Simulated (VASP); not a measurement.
# Zr4O in VASP: notebook

Runs on Zr4O. Level: PBE. Tasks: single point.

Everything below comes from runs of VASP 6.6.1. Logs are shortened: lines on timing, memory, paths and dates and some standing lists are left out, and cuts for length are marked.

## (1) The cell of the first run

The cell holds a slab with vacuum, 5 atoms: a = 3.233 Å, b = 3.233 Å, c = 24.682 Å, α = 90.00°, β = 90.00°, γ = 120.00°.

## (2) Single point, PBE, collinear spin, ferromagnetic start

INCAR

```
PREC = Accurate
ENCUT = 520
EDIFF = 1E-6
ISMEAR = 0
SIGMA = 0.1
LREAL = F
LASPH = T
NELM = 200
ALGO = Normal
ISIF = 2
LWAVE = F
LCHARG = T
ISPIN = 2
MAGMOM = 0 0 0 0 2
LORBIT = 11
LMAXMIX = 4
LDIPOL = T
IDIPOL = 3
DIPOL = 0.5 0.5 0.367
GGA = PE
LELF = T
LVHAR = T
LVACPOTAV = T
NBANDS = 39
GGA_COMPAT = F
NELMDL = -8
```

KPOINTS

```
regular mesh
0
Gamma
  9 9 1
```

POSCAR

```
Zr4O
1.0
    3.2327898571      0.0000000000      0.0000000000
   -1.6163949286      2.7996781414      0.0000000000
    0.0000000000      0.0000000000     24.6820671913
Zr O
4 1
Direct
    0.6666666667      0.3333333333      0.1620609801
    0.3333333333      0.6666666667      0.2667750558
    0.6666666667      0.3333333333      0.3743912263
    0.3333333333      0.6666666667      0.4733018147
    0.8333333333      0.6666666667      0.5608147439
```

Potentials or basis: VASP PAW PBE potentials, release 64 (Zr_sv, O).

Launch:

```console
> cat potpaw_PBE.64/Zr_sv/POTCAR potpaw_PBE.64/O/POTCAR > POTCAR
> mpirun -np 1 vasp_std > vasp.out
```

OUTCAR:

```text
PREC = Accurate
   ENCUT = 520
   EDIFF = 1E-6
   ISMEAR = 0
   LREAL = F
   LASPH = T
   NELM = 200
   ISIF = 2
   ISPIN = 2
   LORBIT = 11
   GGA = PE
   NELMDL = -8

 ion  position               nearest neighbor table
   1  0.667  0.333  0.162-   2 3.19   2 3.19   2 3.19
   2  0.333  0.667  0.267-   1 3.19   1 3.19   1 3.19   3 3.25   3 3.25   3 3.25
   3  0.667  0.333  0.374-   4 3.07   4 3.07   4 3.07   2 3.25   2 3.25   2 3.25
   4  0.333  0.667  0.473-   5 2.70   5 2.70   3 3.07   3 3.07   3 3.07
   5  0.833  0.667  0.561-   4 2.70   4 2.70

  LATTYP: Found a hexagonal cell.
 ALAT       =     3.2327898571
 C/A-ratio  =     7.6349123458

  Lattice vectors:

 A1 = (   3.2327898571,   0.0000000000,   0.0000000000)
 A2 = (  -1.6163949286,   2.7996781414,   0.0000000000)
 A3 = (   0.0000000000,   0.0000000000,  24.6820671913)

Analysis of symmetry for initial positions (statically):
=====================================================================
 Subroutine PRICEL returns:
 Original cell was already a primitive cell.

 Routine SETGRP: Setting up the symmetry group for a
 hexagonal supercell.

 Subroutine GETGRP returns: Found  2 space group operations
 (whereof  2 operations were pure point group operations)
 out of a pool of 24 trial point group operations.

The static configuration has the point symmetry C_1h.

Analysis of symmetry for dynamics (positions and initial velocities):
=====================================================================
 Subroutine PRICEL returns:
 Original cell was already a primitive cell.

 Routine SETGRP: Setting up the symmetry group for a
 hexagonal supercell.

 Subroutine GETGRP returns: Found  2 space group operations
 (whereof  2 operations were pure point group operations)
 out of a pool of 24 trial point group operations.

The dynamic configuration has the point symmetry C_1h.

Analysis of structural, dynamic, and magnetic symmetry:
=====================================================================
 Subroutine PRICEL returns:
 Original cell was already a primitive cell.

 Routine SETGRP: Setting up the symmetry group for a
 hexagonal supercell.

 Subroutine GETGRP returns: Found  2 space group operations
 (whereof  2 operations were pure point group operations)
 out of a pool of 24 trial point group operations.

The overall configuration has the point symmetry C_1h.

 Subroutine INISYM returns: Found  2 space group operations
 (whereof  2 operations are pure point group operations),
 and found     1 'primitive' translations

----------------------------------------------------------------------------------------

                                     Primitive cell

  volume of cell :     223.3917

  direct lattice vectors                    reciprocal lattice vectors
     3.232789857  0.000000000  0.000000000     0.309330344  0.178591958  0.000000000
    -1.616394929  2.799678141  0.000000000     0.000000000  0.357183915  0.000000000
     0.000000000  0.000000000 24.682067191     0.000000000  0.000000000  0.040515245

  length of vectors
     3.232789857  3.232789857 24.682067191     0.357183915  0.357183915  0.040515245

  position of ions in fractional coordinates (direct lattice)
     0.666666667  0.333333333  0.162060980
     0.333333333  0.666666667  0.266775056
     0.666666667  0.333333333  0.374391226
     0.333333333  0.666666667  0.473301815
     0.833333333  0.666666667  0.560814744

  ion indices of the primitive-cell ions
   primitive index   ion index
                 1           1
                 2           2
                 3           3
                 4           4
                 5           5

----------------------------------------------------------------------------------------

 KPOINTS: regular mesh

Automatic generation of k-mesh.
 Grid dimensions read from file:
 generate k-points for:    9    9    1

 Generating k-lattice:

[... 20 lines left out ...]
  0.000000  0.111111  0.000000      2.000000
  0.222222  0.000000  0.000000      4.000000
  0.000000  0.222222  0.000000      2.000000
  0.333333  0.000000  0.000000      4.000000
[... 16 lines left out ...]
 -0.222222 -0.444444  0.000000      4.000000
  0.444444  0.333333  0.000000      4.000000
   k-points           NKPTS =     25   k-points in BZ     NKDIM =     25   number of bands    NBANDS=     39
   number of dos      NEDOS =    301   number of ions     NIONS =      5
   total plane-waves  NPLWV = 110592
   dimension x,y,z NGX =    24 NGY =   24 NGZ =  192
   dimension x,y,z NGXF=    48 NGYF=   48 NGZF=  384
   ions per type =               4   1
   NGX,Y,Z   is equivalent  to a cutoff of  12.34, 12.34, 12.93 a.u.
   NGXF,Y,Z  is equivalent  to a cutoff of  24.68, 24.68, 25.86 a.u.
 SYSTEM =  unknown system
   PREC   = accura    normal or accurate (medium, high low for compatibility)
   ISTART =      0    job   : 0-new  1-cont  2-samecut
   ICHARG =      2    charge: 1-file 2-atom 10-const
   ISPIN  =      2    spin polarized calculation?
   LNONCOLLINEAR =      F non collinear calculations
   LSORBIT =      F    spin-orbit coupling
   LASPH  =      T    aspherical Exc in radial PAW
   ENCUT  =  520.0 eV  38.22 Ry    6.18 a.u.   6.01  6.01 45.89*2*pi/ulx,y,z
   NELM   =    200;   NELMIN=  2; NELMDL= -8     # of ELM steps
   EDIFF  = 0.1E-05   stopping-criterion for ELM
   LREAL  =      F    real-space projection
   EDIFFG = 0.1E-04   stopping-criterion for IOM
   NSW    =      0    number of steps for IOM
   IBRION =     -1    ionic relax: 0-MD 1-quasi-New 2-CG
   NFREE  =      0    steps in history (QN), initial steepest desc. (CG)
   ISIF   =      2    stress and relaxation
   ISYM   =      2    0-nonsym 1-usesym 2-fastsym
   POTIM  = 0.5000    time-step for ionic-motion
   TEBEG  =    0.0;   TEEND  =   0.0 temperature during run
   PSTRESS=    0.0 pullay stress
   NELECT =      54.0000    total number of electrons
   NUPDOWN=      -1.0000    fix difference up-down
   EMIN   =  10.00;   EMAX   =-10.00  energy-range for DOS
   EFERMI =   0.00;   METHOD = LEGACY
   ISMEAR =     0;   SIGMA  =   0.10  broadening in eV -4-tet -1-fermi 0-gaus
   EFERMI_NEDOS =   21; number of points for ismear=-14 and -15
   IALGO  =     38    algorithm
   IMIX   =      4    mixing-type and parameters
     AMIX     =   0.40;   BMIX     =  1.00
     AMIX_MAG =   1.60;   BMIX_MAG =  1.00
  volume/ion in A,a.u.               =      44.68       301.50
  Fermi-wavevector in a.u.,A,eV,Ry     =   1.019805  1.927152 14.150084  1.040002
  Thomas-Fermi vector in A             =   2.153339
   LORBIT       =     11    0 simple, 1 ext, 2 COOP (PROOUT), +10 PAW based schemes
   GGA     = PE    functional components
   LHFCALC =     F    Hartree Fock is set to
   AEXX    =    0.0000 exact exchange contribution
   IVDW    =     0    specifies the selected vdW correction
   LEPSILON=     F    determine dielectric tensor
   LRPA    =     F    only Hartree local field effects (RPA)
 spin polarized calculation
 Gauss-broadening in eV      SIGMA  =   0.10
  energy-cutoff  :      520.00
  volume of cell :      223.39
 maximum number of plane-waves:      6084
   NGX = 13   NGY = 13   NGZ = 91

 dipolmoment           0.000000      0.000000     -0.315051 electrons x Angstroem

 number of electron      54.0000004 magnetization       0.4306412

 dipolmoment           0.000000      0.000000      0.228754 electrons x Angstroem

 Free energy of the ion-electron system (eV)
  ---------------------------------------------------
  ext. energy  EPLUGINS =         0.00000000
  ---------------------------------------------------
  free energy    TOTEN  =       -37.57154055 eV

  energy without entropy =      -37.53684867  energy(sigma->0) =      -37.55419461

 E-fermi :   0.2532     XC(G=0):  -5.8037

 val. band max:        0.2429551127   @ k =  -0.1111  -0.4444   0.0000
 cond. band min:       0.2586606738   @ k =   0.0000   0.4444   0.0000
 fundamental gap:      0.0157055611
 Fermi energy:         0.2532364912

 spin component 1

 k-point     1 :       0.0000    0.0000    0.0000
  band No.  band energies     occupation
      1     -48.8022      1.00000
      2     -48.7517      1.00000
      3     -48.4892      1.00000
      4     -48.3605      1.00000
      5     -27.0572      1.00000
      6     -26.9449      1.00000
[... 997 lines left out ...]
     38       4.4455      0.00000
     39       4.8539      0.00000

 [... further k-points ...]

 spin component 2

 k-point     1 :       0.0000    0.0000    0.0000
  band No.  band energies     occupation
      1     -48.8886      1.00000
      2     -48.8638      1.00000
      3     -48.4824      1.00000
      4     -48.3429      1.00000
      5     -27.1280      1.00000
      6     -27.0444      1.00000
[... 997 lines left out ...]
     38       4.4414      0.00000
     39       4.8251      0.00000

 [... further k-points ...]

------------------------ aborting loop because EDIFF is reached ----------------------------------------

  FORCE on cell =-STRESS in cart. coord.  units (eV):
  Direction    XX          YY          ZZ          XY          YZ          ZX
  --------------------------------------------------------------------------------------
  -------------------------------------------------------------------------------------
  Total       -2.5841531     -1.2624225     -8.8381118      0.0000000      0.0460835     -0.0000000
  in kB      -18.5336822     -9.0541609    -63.3874032      0.0000000      0.3305132     -0.0000000
  external PRESSURE =     -30.3250821 kB  Pullay stress =       0.0000000 kB

 VOLUME and BASIS-vectors are now :
 -----------------------------------------------------------------------------
  energy-cutoff  :      520.00
  volume of cell :      223.39
      direct lattice vectors                 reciprocal lattice vectors
     3.232789857  0.000000000  0.000000000     0.309330344  0.178591958  0.000000000
    -1.616394929  2.799678141  0.000000000     0.000000000  0.357183915  0.000000000
     0.000000000  0.000000000 24.682067191     0.000000000  0.000000000  0.040515245

 POSITION                                       TOTAL-FORCE (eV/Angst)
 -----------------------------------------------------------------------------------
      1.61639      0.93323      4.00000        -0.000000      0.001320      0.522409
     -0.00000      1.86645      6.58456         0.000000     -0.003167     -0.515573
      1.61639      0.93323      9.24075        -0.000000      0.021840     -0.439768
     -0.00000      1.86645     11.68207         0.000000     -0.063276      4.363762
      1.61639      1.86645     13.84207        -0.000000      0.043284     -3.930830
 -----------------------------------------------------------------------------------
    total drift:                                0.000000      0.000005      0.000088

  FREE ENERGIE OF THE ION-ELECTRON SYSTEM (eV)
  ---------------------------------------------------
  free  energy   TOTEN  =       -37.5715405495 eV

  energy  without entropy=      -37.5368486709  energy(sigma->0) =      -37.55419461

 vacuum level on the upper side and lower side of the slab         8.960         4.383

 total charge

# of ion       s       p       d       tot
------------------------------------------
    1        2.236   5.931   1.603   9.770
    2        2.229   5.958   1.611   9.797
    3        2.236   5.965   1.634   9.835
    4        2.208   5.960   1.511   9.678
    5        1.611   3.037   0.000   4.648
--------------------------------------------------
tot         10.519  26.851   6.358  43.729

 magnetization (x)

# of ion       s       p       d       tot
------------------------------------------
    1       -0.004  -0.012  -0.167  -0.183
    2        0.000   0.001   0.012   0.013
    3        0.000   0.003   0.028   0.032
    4       -0.005  -0.005  -0.131  -0.141
    5        0.008   0.791   0.000   0.799
--------------------------------------------------
tot         -0.001   0.779  -0.258   0.520
```

Run time: 47 min. Hardware: 1 thread of Intel Xeon 8259CL, shared host; peak memory 0.6 GiB.

Results:

```
Free energy                                           : -37.5715 eV
Largest force                                         : 4.364 eV/Å
Net moment                                            : 0.43 μB per cell
Site moments                                          : Zr -0.18, +0.01, +0.03, -0.14; O +0.80 μB
Valence electrons inside the program's atomic spheres : Zr 9.77, 9.80, 9.84, 9.68; O 4.65
```

Forces in eV/Å, atoms in the order of the input:
```
Zr   0.000  0.001  0.522
Zr   0.000 -0.003 -0.516
Zr   0.000  0.022 -0.440
Zr   0.000 -0.063  4.364
O    0.000  0.043 -3.931
```

(Continued in part 2 of 2.)
